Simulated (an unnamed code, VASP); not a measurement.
**VMo3S8: VASP beside the unnamed code**

```
V Mo S
1.0
     3.18821    1.84071    7.49712
    -3.18821    1.84071    7.49712
     0.00000   -3.68143    7.49712
V Mo S
1 3 8
Cartesian
  0.0000 0.0000 11.2457
  1.5941 0.9204 3.7486
  -1.5941 0.9204 3.7486
  0.0000 -1.8407 3.7486
  1.5548 -0.8977 9.7006
  0.0000 1.7953 9.7006
  -1.5548 -0.8977 9.7006
  0.0000 0.0000 2.1683
  -1.5548 0.8977 12.7908
  0.0000 -1.7953 12.7908
  1.5548 0.8977 12.7908
  0.0000 0.0000 20.3231
```

Alike in both runs: functional PBE; k mesh 6 × 6 × 6; occupations gaussian, width 0.1 eV; no spin polarisation.

The unnamed code relaxed the structure, and its values are those at the end. VASP's run is a single point on that final structure, the one shown.

|  | VASP | unnamed code |
| --- | --- | --- |
| version | VASP 6.6.1 | unnamed code |
| potentials or method | VASP PAW PBE potentials, release 64 (V_sv, Mo_sv, S) | scalar-relativistic, plane waves, PAW |
| plane-wave cutoff (eV) | 520 | 420 |
| valence electrons in the cell | 103 | 103 |

|  | VASP | unnamed code | unnamed code less VASP |
| --- | --- | --- | --- |
| gap on the k mesh at the Fermi level (eV) | none | none | - |
| pressure (GPa) | -0.1 | 0.0 | +0.08 |
| rms of the force components (eV/Å) | 0.004 | 0.001 | -0.0032 |

A gap of «none» marks a metal or a gap that the smearing closes.

Cost of the runs:

|  | VASP | unnamed code |
| --- | --- | --- |
| wall time | not given | 188 s |
| run on | 1 core | 4 threads |
| processor | Intel Xeon 8259CL | Intel Xeon at 2.5 GHz (Skylake/Cascade Lake) |
| launch command | `mpirun -np 1 vasp_std > vasp.out` | `dft run input.yaml --threads 4 --pin off --max-ram 8192MiB --backend cpu --events-out ev --progress --plain --runs-dir out` |

Each time is that of a single run on a host shared with other jobs, which can slow it. The unnamed code's time covers its whole relaxation, of 6 steps. The unnamed code was a development build. These times show the scale of the cost.
